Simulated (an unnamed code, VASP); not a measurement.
**AlN in VASP and in the unnamed code**

```xyz
4
Lattice="3.1940 0.0000 0.0000 -1.5970 2.7661 0.0000 0.0000 0.0000 3.9982" Properties=species:S:1:pos:R:3 pbc="T T T"
Al    0.0000    1.8440    3.0642
Al    1.5970    0.9220    1.0651
N     0.0000    1.8440    0.8732
N     1.5970    0.9220    2.8723
```

Change from the starting cell: mode 4 frozen in at -0.130 Å, equal normal strain along x, y and z -0.0250.

Alike in both runs: task single point; functional LDA; k mesh 9 × 9 × 6; occupations gaussian, width 0.05 eV; no spin polarisation.

|  | VASP | unnamed code |
| --- | --- | --- |
| version | VASP 6.6.1 | unnamed code |
| potentials or method | VASP PAW LDA potentials, release 64 (Al, N), cutoff 520 eV | scalar-relativistic, plane waves, PAW |
| valence electrons in the cell | 16 | 16 |

```tsv
	VASP	unnamed code	unnamed code less VASP
gap on the k mesh at the Fermi level (eV)	4.25	4.28	+0.023
least direct gap on the mesh (eV)	4.34	4.33	-0.008
pressure (GPa)	26.1	25.0	-1.05
traceless stress, the component that is largest in VASP (GPa)	15.60	15.43	-0.176
rms of the force components (eV/Å)	0.877	0.850	-0.0267
```

LDA's correlation is that of Perdew and Zunger in VASP and of Perdew and Wang (1992) in the unnamed code. Atom by atom the forces differ by 0.027 eV/Å (rms over components).

Cost of the runs:

|  | VASP | unnamed code |
| --- | --- | --- |
| wall time | not given | 1.2 s |
| run on | 1 core | 1 thread |
| processor | Intel Xeon 6975P-C (Granite Rapids) | AMD EPYC 9R45 (Zen 5) |
| launch command | `mpirun -np 1 vasp_std > vasp.out` | `dft run input.yaml --threads 1 --pin off --max-ram 2048MiB --backend cpu --events-out ev --progress --plain --runs-dir out` |

Each run was timed once on a shared host, so it is rough. A run may also have computed things that aren't shown. The unnamed code was a development build. These times show the scale of the cost.
